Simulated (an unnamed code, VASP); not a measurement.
## Two plane-wave programs on WS2

File POSCAR:

```
WS2
1.0
    3.2015153608      0.0000000000      0.0000000000
   -1.6007576804      2.7725936331      0.0000000000
    0.0000000000      0.0000000000     24.5400000000
S W
2 1
Direct
    0.6666666667      0.3333333333      0.3078624562
    0.6666666667      0.3333333333      0.4343679341
    0.3333333333      0.6666666667      0.3711098594
```

INCAR.step1

```
ALGO = Normal
DIPOL = 0.5 0.5 0.371
EDIFF = 1E-5
ENCUT = 440
GGA = PE
GGA_COMPAT = False
IDIPOL = 3
ISMEAR = 0
LASPH = True
LCHARG = False
LDIPOL = True
LREAL = False
LWAVE = True
NBANDS = 20
NELM = 120
NELMDL = -8
PREC = Accurate
SIGMA = 0.04
```

Contents of INCAR.step2:

```
ALGO = Normal
BPARAM = 11.95
CPARAM = 0.0093
DIPOL = 0.5 0.5 0.371
EDIFF = 1E-6
ENCUT = 440
GGA_COMPAT = False
IDIPOL = 3
ISIF = 2
ISMEAR = 0
ISTART = 1
IVDW_NL = 2
LASPH = True
LCHARG = True
LDIPOL = True
LELF = True
LMIXTAU = True
LREAL = False
LUSE_VDW = True
LVACPOTAV = True
LVHAR = True
LWAVE = False
METAGGA = R2SCAN
NBANDS = 20
NELM = 120
PREC = Accurate
SIGMA = 0.04
```

The input KPOINTS:

```
k-points
0
Gamma
  12 12 1
```

Input for the unnamed code:

```yaml
crystal:
  lattice:
    - [3.2015153608, 0.0, 0.0]
    - [-1.6007576804, 2.7725936331, 0.0]
    - [0.0, 0.0, 24.54]
  atoms:
    - { symbol: S, position: [0.6666666667, 0.3333333333, 0.3078624562] }
    - { symbol: W, position: [0.3333333333, 0.6666666667, 0.3711098594] }
    - { symbol: S, position: [0.6666666667, 0.3333333333, 0.4343679341] }
basis:
  ecutwfc: 500
kpoints:
  mp_grid: { grid: [12, 12, 1] }
hamiltonian:
  xc: r2scan
  dispersion: rvv10
  pseudopotentials: { kind: paw, paw: { folder: soft_1 } }
scf:
  occupations: { method: gaussian, width: 0.04 }
  n_extra_bands: 7
  max_iter: 160
output:
  forces: true
  eigenvalues: true
  write_density: true
  write_potential: true
  elf: true
  volumetric_format: npy
efield:
  axis: 3
  dipole_correction: true
```

Alike in both runs: task single point; functional r2SCAN; dispersion rVV10; k mesh 12 × 12 × 1; occupations gaussian, width 0.04 eV; no spin polarisation.

```csv
,VASP,unnamed code
version,VASP 6.6.1,unnamed code
potentials or method,"VASP PAW PBE potentials, release 64 (S, W_sv), cutoff 440 eV","scalar-relativistic, plane waves, PAW"
valence electrons in the cell,26,26
```

VASP gave:

* gap on the k mesh at the Fermi level (eV): 1.74
* least direct gap on the mesh (eV): 1.84
* rms of the force components (eV/Å): 0.013

Task: What did the unnamed code give for the same quantities?

Result: gap on the k mesh at the Fermi level (eV): 1.73; least direct gap on the mesh (eV): 1.84; rms of the force components (eV/Å): 0.003.

VASP's potentials were made for PBE, not for r2SCAN. The unnamed code's warnings: xc potential rough in thin density.

Spin-orbit coupling is off throughout.

Run times:

- unnamed code: 14 s of wall time on 2 threads of an Intel Xeon 6975P-C (Granite Rapids), started by `dft run input.yaml --threads 2 --pin off --max-ram 5120MiB --backend cpu --events-out ev --progress --plain --runs-dir out`.

Each run was timed once on a shared host, so it is rough. A run may also have computed things that aren't shown. The unnamed code was a development build. These times show the scale of the cost.
